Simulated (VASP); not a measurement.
# Ta2NbO4 (P2/m) in VASP: single point with PBE

Aim: the single point of Ta2NbO4 with PBE.

All numbers are computed with VASP 6.6.1; they aren't measurements. Logs are shortened: lines on timing, memory, paths and dates and some standing lists are left out, and cuts for length are marked.

### 1 The cell of the first run

It takes space group P2/m (No. 10, monoclinic). The conventional cell has a = 5.063 Å, b = 2.812 Å, c = 5.774 Å, α = 90.00°, β = 100.95°, γ = 90.00°. Ta (site symmetry 2/m) has 6 O at 2.23 Å and 2 Ta at 2.81 Å and 4 Nb at 2.90 Å within 3.0 Å. Within 2.6 Å of Ta (site symmetry 2/m) lie 6 O at 2.00 to 2.17 Å. Within 2.9 Å of Nb (site symmetry 2/m) lie 6 O at 2.19 to 2.29 Å and 2 Nb at 2.81 Å and 4 Ta at 2.90 Å. O (site symmetry m) has 3 Ta at 2.17 to 2.23 Å and 2 Nb at 2.29 Å and 8 O at 2.81 to 3.02 Å within 3.1 Å. O (site symmetry m) has 3 Ta at 2.00 to 2.23 Å and 1 Nb at 2.19 Å within 2.6 Å.

The cell was generated, and may not be a known phase.

### 2 Single point, PBE

Contents of INCAR:

```
SYSTEM = Ta2NbO4
PREC = Accurate
ENCUT = 600
EDIFF = 1E-6
ISMEAR = 0
SIGMA = 0.2
LREAL = .False.
LASPH = .True.
NELM = 120
ALGO = Normal
ISIF = 2
LWAVE = .False.
LCHARG = .False.
GGA = PE
NBANDS = 38
GGA_COMPAT = .False.
```

Contents of KPOINTS:

```
Automatic mesh
0
Gamma
  3 5 3
  0 0 0
```

Contents of POSCAR:

```
Ta2NbO4
1.0
    5.7504625721      0.0000000000      0.5155665530
    0.0000000000      2.8115681844      0.0000000000
   -1.4016703135      0.0000000000      4.8653370272
Ta Nb O
2 1 4
Direct
    0.0000000000      0.0000000000      0.5000000000
    0.5000000000      0.5000000000      0.5000000000
    0.0000000000      0.5000000000      0.0000000000
    0.7258785443      0.0000000000      0.7573463020
    0.2601230257      0.5000000000      0.7373787396
    0.2741214557      0.0000000000      0.2426536980
    0.7398769743      0.5000000000      0.2626212604
```

Potentials or basis: VASP PAW PBE potentials, release 64 (Ta_pv, Nb_sv, O).

Started as:

```
$ cat potpaw_PBE.64/Ta_pv/POTCAR potpaw_PBE.64/Nb_sv/POTCAR potpaw_PBE.64/O/POTCAR > POTCAR
$ mpirun -np 1 vasp_std > vasp.out
```

OUTCAR:

```text
SYSTEM = Ta2NbO4
   PREC = Accurate
   ENCUT = 600
   EDIFF = 1E-6
   ISMEAR = 0
   LREAL = .False.
   LASPH = .True.
   NELM = 120
   ISIF = 2
   GGA = PE

 ion  position               nearest neighbor table
   1  0.000  0.000  0.500-   4 2.23   6 2.23   5 2.23   7 2.23   5 2.23   7 2.23   3 2.90   3 2.90
                             3 2.90   3 2.90   2 3.21   2 3.21   2 3.21   2 3.21
   2  0.500  0.500  0.500-   5 2.00   7 2.00   6 2.17   4 2.17   4 2.17   6 2.17   1 3.21   1 3.21
                             1 3.21   1 3.21
   3  0.000  0.500  0.000-   5 2.19   7 2.19   6 2.29   4 2.29   4 2.29   6 2.29   1 2.90   1 2.90
                             1 2.90   1 2.90
   4  0.726  0.000  0.757-   2 2.17   2 2.17   1 2.23   3 2.29   3 2.29
   5  0.260  0.500  0.737-   2 2.00   3 2.19   1 2.23   1 2.23
   6  0.274  0.000  0.243-   2 2.17   2 2.17   1 2.23   3 2.29   3 2.29
   7  0.740  0.500  0.263-   2 2.00   3 2.19   1 2.23   1 2.23

  LATTYP: Found a simple monoclinic cell.
 ALAT       =     5.0632187446
 B/A-ratio  =     0.5552926560
 C/A-ratio  =     1.1402881367
 COS(beta)  =    -0.1899194972

  Lattice vectors:

 A1 = (  -1.4016703135,   0.0000000000,   4.8653370272)
 A2 = (   0.0000000000,  -2.8115681844,   0.0000000000)
 A3 = (   5.7504625721,   0.0000000000,   0.5155665530)

Analysis of symmetry for initial positions (statically):
=====================================================================
 Subroutine PRICEL returns:
 Original cell was already a primitive cell.

 Routine SETGRP: Setting up the symmetry group for a
 simple monoclinic supercell.

 Subroutine GETGRP returns: Found  4 space group operations
 (whereof  4 operations were pure point group operations)
 out of a pool of  4 trial point group operations.

The static configuration has the point symmetry C_2h.

Analysis of symmetry for dynamics (positions and initial velocities):
=====================================================================
 Subroutine PRICEL returns:
 Original cell was already a primitive cell.

 Routine SETGRP: Setting up the symmetry group for a
 simple monoclinic supercell.

 Subroutine GETGRP returns: Found  4 space group operations
 (whereof  4 operations were pure point group operations)
 out of a pool of  4 trial point group operations.

The dynamic configuration has the point symmetry C_2h.

 Subroutine INISYM returns: Found  4 space group operations
 (whereof  4 operations are pure point group operations),
 and found     1 'primitive' translations

----------------------------------------------------------------------------------------

                                     Primitive cell

  volume of cell :      80.6937

  direct lattice vectors                    reciprocal lattice vectors
     5.750462572  0.000000000  0.515566553     0.169520437  0.000000000  0.048837678
     0.000000000  2.811568184  0.000000000     0.000000000  0.355673394  0.000000000
    -1.401670313  0.000000000  4.865337027    -0.017963620  0.000000000  0.200360411

  length of vectors
     5.773528268  2.811568184  5.063218745     0.176415128  0.355673394  0.201164077

  position of ions in fractional coordinates (direct lattice)
     1.000000000  0.000000000  0.500000000
     0.500000000  0.500000000  0.500000000
     0.000000000  0.500000000  0.000000000
     0.725878544  0.000000000  0.757346302
     0.260123026  0.500000000  0.737378740
     0.274121456  0.000000000  0.242653698
     0.739876974  0.500000000  0.262621260

  ion indices of the primitive-cell ions
   primitive index   ion index
                 1           1
                 2           2
                 3           3
                 4           4
                 5           5
                 6           6
                 7           7

----------------------------------------------------------------------------------------

 KPOINTS: Automatic mesh

Automatic generation of k-mesh.
 Grid dimensions read from file:
 generate k-points for:    3    5    3

 Generating k-lattice:

  Cartesian coordinates                     Fractional coordinates (reciprocal lattice)
     0.056506812  0.000000000  0.016279226     0.333333333  0.000000000 -0.000000000
     0.000000000  0.071134679  0.000000000     0.000000000  0.200000000  0.000000000
    -0.005987873  0.000000000  0.066786804     0.000000000  0.000000000  0.333333333

  Length of vectors
     0.058805043  0.071134679  0.067054692

  Shift w.r.t. Gamma in fractional coordinates (k-lattice)
     0.000000000  0.000000000  0.000000000

 Subroutine IBZKPT returns following result:
 ===========================================

 Found     15 irreducible k-points:

 Following reciprocal coordinates:
            Coordinates               Weight
  0.000000  0.000000  0.000000      1.000000
  0.333333  0.000000 -0.000000      2.000000
  0.000000  0.200000  0.000000      2.000000
  0.333333  0.200000 -0.000000      4.000000
  0.000000  0.400000  0.000000      2.000000
  0.333333  0.400000 -0.000000      4.000000
  0.000000  0.000000  0.333333      2.000000
  0.333333  0.000000  0.333333      2.000000
 -0.333333  0.000000  0.333333      2.000000
  0.000000  0.200000  0.333333      4.000000
  0.333333  0.200000  0.333333      4.000000
 -0.333333  0.200000  0.333333      4.000000
  0.000000  0.400000  0.333333      4.000000
  0.333333  0.400000  0.333333      4.000000
 -0.333333  0.400000  0.333333      4.000000
   k-points           NKPTS =     15   k-points in BZ     NKDIM =     15   number of bands    NBANDS=     38
   number of dos      NEDOS =    301   number of ions     NIONS =      7
   total plane-waves  NPLWV =  46080
   dimension x,y,z NGX =    48 NGY =   24 NGZ =   40
   dimension x,y,z NGXF=    96 NGYF=   48 NGZF=   80
   ions per type =               2   1   4
   NGX,Y,Z   is equivalent  to a cutoff of  13.82, 14.19, 13.13 a.u.
   NGXF,Y,Z  is equivalent  to a cutoff of  27.64, 28.38, 26.27 a.u.
 SYSTEM =  Ta2NbO4
   PREC   = accura    normal or accurate (medium, high low for compatibility)
   ISTART =      0    job   : 0-new  1-cont  2-samecut
   ICHARG =      2    charge: 1-file 2-atom 10-const
   ISPIN  =      1    spin polarized calculation?
   LNONCOLLINEAR =      F non collinear calculations
   LSORBIT =      F    spin-orbit coupling
   LASPH  =      T    aspherical Exc in radial PAW
   ENCUT  =  600.0 eV  44.10 Ry    6.64 a.u.  11.53  5.62 10.11*2*pi/ulx,y,z
   NELM   =    120;   NELMIN=  2; NELMDL= -5     # of ELM steps
   EDIFF  = 0.1E-05   stopping-criterion for ELM
   LREAL  =      F    real-space projection
   EDIFFG = 0.1E-04   stopping-criterion for IOM
   NSW    =      0    number of steps for IOM
   IBRION =     -1    ionic relax: 0-MD 1-quasi-New 2-CG
   NFREE  =      0    steps in history (QN), initial steepest desc. (CG)
   ISIF   =      2    stress and relaxation
   ISYM   =      2    0-nonsym 1-usesym 2-fastsym
   POTIM  = 0.5000    time-step for ionic-motion
   TEBEG  =    0.0;   TEEND  =   0.0 temperature during run
   PSTRESS=    0.0 pullay stress
   NELECT =      59.0000    total number of electrons
   NUPDOWN=      -1.0000    fix difference up-down
   EMIN   =  10.00;   EMAX   =-10.00  energy-range for DOS
   EFERMI =   0.00;   METHOD = LEGACY
   ISMEAR =     0;   SIGMA  =   0.20  broadening in eV -4-tet -1-fermi 0-gaus
   EFERMI_NEDOS =   21; number of points for ismear=-14 and -15
   IALGO  =     38    algorithm
   IMIX   =      4    mixing-type and parameters
     AMIX     =   0.40;   BMIX     =  1.00
     AMIX_MAG =   1.60;   BMIX_MAG =  1.00
  volume/ion in A,a.u.               =      11.53        77.79
  Fermi-wavevector in a.u.,A,eV,Ry     =   1.474843  2.787048 29.594858  2.175161
  Thomas-Fermi vector in A             =   2.589564
   LORBIT       =      0    0 simple, 1 ext, 2 COOP (PROOUT), +10 PAW based schemes
   GGA     = PE    functional components
   LHFCALC =     F    Hartree Fock is set to
   AEXX    =    0.0000 exact exchange contribution
   IVDW    =     0    specifies the selected vdW correction
   LEPSILON=     F    determine dielectric tensor
   LRPA    =     F    only Hartree local field effects (RPA)
 non-spin polarized calculation
 Gauss-broadening in eV      SIGMA  =   0.20
  energy-cutoff  :      600.00
  volume of cell :       80.69
 maximum number of plane-waves:      2710
 NGX is ok and might be reduce to    48
   NGX = 23   NGY = 11   NGZ = 21

 number of electron      59.0000012 magnetization

 Free energy of the ion-electron system (eV)
  ---------------------------------------------------
  ext. energy  EPLUGINS =         0.00000000
  ---------------------------------------------------
  free energy    TOTEN  =       -67.22011809 eV

  energy without entropy =      -67.17777829  energy(sigma->0) =      -67.19894819

 E-fermi :   8.1337     XC(G=0): -12.2065

 val. band max:        7.9367487661   @ k =   0.0000   0.2000   0.3333
 cond. band min:       8.1616755462   @ k =   0.3333   0.2000   0.3333
 fundamental gap:      0.2249267801
 Fermi energy:         8.1337369895

 k-point     1 :       0.0000    0.0000    0.0000
  band No.  band energies     occupation
      1     -47.7488      2.00000
      2     -28.6079      2.00000
      3     -28.2796      2.00000
      4     -27.5207      2.00000
      5     -27.3420      2.00000
      6     -27.2838      2.00000
[... 30 lines left out ...]
     37      11.6100      0.00000
     38      12.0987      0.00000

 k-point     2 :       0.3333    0.0000   -0.0000
  band No.  band energies     occupation
      1     -47.7488      2.00000
      2     -28.5634      2.00000
      3     -28.2695      2.00000
      4     -27.5197      2.00000
      5     -27.4051      2.00000
      6     -27.2889      2.00000
[... 30 lines left out ...]
     37      11.7631      0.00000
     38      11.8671      0.00000

 k-point     3 :       0.0000    0.2000    0.0000
  band No.  band energies     occupation
      1     -47.7046      2.00000
      2     -28.5473      2.00000
      3     -28.2183      2.00000
      4     -27.8782      2.00000
      5     -27.3165      2.00000
      6     -27.2068      2.00000
[... 30 lines left out ...]
     37      11.0885      0.00000
     38      11.4279      0.00000

 k-point     4 :       0.3333    0.2000   -0.0000
  band No.  band energies     occupation
      1     -47.7046      2.00000
      2     -28.5224      2.00000
      3     -28.2104      2.00000
      4     -27.8898      2.00000
      5     -27.3455      2.00000
      6     -27.2103      2.00000
[... 30 lines left out ...]
     37      11.2653      0.00000
     38      11.6127      0.00000
[... 334 lines left out ...]
      4     -28.1119      2.00000
      5     -27.5167      2.00000
      6     -27.2801      2.00000
[... 30 lines left out ...]
     37      11.8894      0.00000
     38      12.0129      0.00000

 k-point    14 :       0.3333    0.4000    0.3333
  band No.  band energies     occupation
      1     -47.6321      2.00000
      2     -28.4644      2.00000
      3     -28.4302      2.00000
      4     -28.1126      2.00000
      5     -27.4922      2.00000
      6     -27.2695      2.00000
[... 30 lines left out ...]
     37      11.8567      0.00000
     38      12.1438      0.00000

 k-point    15 :      -0.3333    0.4000    0.3333
  band No.  band energies     occupation
      1     -47.6321      2.00000
      2     -28.4644      2.00000
      3     -28.4303      2.00000
      4     -28.1136      2.00000
      5     -27.4918      2.00000
      6     -27.2697      2.00000
[... 30 lines left out ...]
     37      12.0708      0.00000
     38      12.5519      0.00000

------------------------ aborting loop because EDIFF is reached ----------------------------------------

  FORCE on cell =-STRESS in cart. coord.  units (eV):
  Direction    XX          YY          ZZ          XY          YZ          ZX
  --------------------------------------------------------------------------------------
  -------------------------------------------------------------------------------------
  Total        0.5589549      0.2304020      0.2562876      0.0000000      0.0000000      0.0274823
  in kB       11.0980800      4.5746448      5.0886035      0.0000000      0.0000000      0.5456630
  external PRESSURE =       6.9204428 kB  Pullay stress =       0.0000000 kB

 VOLUME and BASIS-vectors are now :
 -----------------------------------------------------------------------------
  energy-cutoff  :      600.00
  volume of cell :       80.69
      direct lattice vectors                 reciprocal lattice vectors
     5.750462572  0.000000000  0.515566553     0.169520437  0.000000000  0.048837678
     0.000000000  2.811568184  0.000000000     0.000000000  0.355673394  0.000000000
    -1.401670313  0.000000000  4.865337027    -0.017963620  0.000000000  0.200360411

 POSITION                                       TOTAL-FORCE (eV/Angst)
 -----------------------------------------------------------------------------------
     -0.70084      0.00000      2.43267         0.000000      0.000000      0.000000
      2.17440      1.40578      2.69045         0.000000      0.000000      0.000000
      0.00000      1.40578      0.00000         0.000000      0.000000      0.000000
      3.11259      0.00000      4.05898         0.006045     -0.000000      0.053692
      0.46227      1.40578      3.72171        -0.025566      0.000000      0.045328
      1.23620      0.00000      1.32192        -0.006045      0.000000     -0.053692
      3.88653      1.40578      1.65920         0.025566      0.000000     -0.045328
 -----------------------------------------------------------------------------------
    total drift:                                0.000000     -0.000000     -0.000000

  FREE ENERGIE OF THE ION-ELECTRON SYSTEM (eV)
  ---------------------------------------------------
  free  energy   TOTEN  =       -67.2201180937 eV

  energy  without entropy=      -67.1777782920  energy(sigma->0) =      -67.19894819
```

It took 90 s on 1 thread of Intel Xeon 8481C, shared host; peak memory 0.23 GiB.

What came out:

- Free energy: -67.2201 eV
- Pressure: 0.7 GPa
- Largest force: 0.054 eV/Å
- Band gap on the k mesh: zero (an odd number of electrons rules out a gap without spin polarisation)

Forces in eV/Å, atoms in the order of the input:
```
Ta   0.000  0.000  0.000
Ta   0.000  0.000  0.000
Nb   0.000  0.000  0.000
O    0.006  0.000  0.054
O   -0.026  0.000  0.045
O   -0.006  0.000 -0.054
O    0.026  0.000 -0.045
```

Stress tensor (GPa, compression positive):
```
1.11 0.00 0.05
0.00 0.46 0.00
0.05 0.00 0.51
```

Caveat: the k points lie up to 0.45 Å⁻¹ apart, too coarse for converged energies and pressures of a metal; spin-orbit coupling is left out, which moves the levels of the heavy elements; an odd number of electrons without spin polarisation forces a metal; a magnetic or distorted state may lie lower.

The gap in the log of VASP goes by the Fermi energy; the results here count the filled bands.